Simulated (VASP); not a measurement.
Co:

```
Co
1.0
     2.50710    0.00000    0.00000
    -1.25355    2.17121    0.00000
     0.00000    0.00000    4.06860
Co
2
Direct
  0.33333 0.66667 0.25000
  0.66667 0.33333 0.75000
```

```yaml
Program: VASP 6.6.1
Task: relaxation of cell and atoms
Functional: PBE
Potentials_or_basis: VASP PAW PBE potentials, release 64 (Co)
Cutoff: 600 eV
k_mesh: 14 × 14 × 8
Occupations: fermi-dirac, width 0.05 eV
Spin: collinear spin, ferromagnetic start
Starting_moments: "[1.7, 1.7] μB"
```

At the start: pressure -4.8 GPa; volume 11.07 Å³/atom.

**Question.** How do energy, volume and symmetry change on relaxing?

**Answer.** Over 4 steps the energy falls by 4.5 meV/atom and the volume is 10.79 Å³/atom (-2.5 %); space group P6_3/mmc (No. 194, to 0.1 Å) before and after; moment 3.14 μB per cell.

The path:
```csv
step,energy change (eV),largest force (eV/Å),pressure (GPa),volume (Å³)
1,0.0000,0.0000,-4.84,22.15
2,-0.0014,0.0000,5.10,21.09
3,-0.0090,0.0000,0.04,21.58
4,-0.0090,0.0000,0.01,21.59
```

Final structure:
```
CELL_PARAMETERS angstrom
2.48927 0.00000 0.00000
-1.24463 2.15577 0.00000
0.00000 0.00000 4.02291
ATOMIC_POSITIONS crystal
Co 0.33333 0.66667 0.25000
Co 0.66667 0.33333 0.75000
```

The PBE cell relaxation behind this (2 atoms in its input) took 6.9 min (wall time) on one MPI rank of AMD EPYC 7R13. The command was `mpirun -np 1 vasp_std > vasp.out`. The host was shared with other jobs.
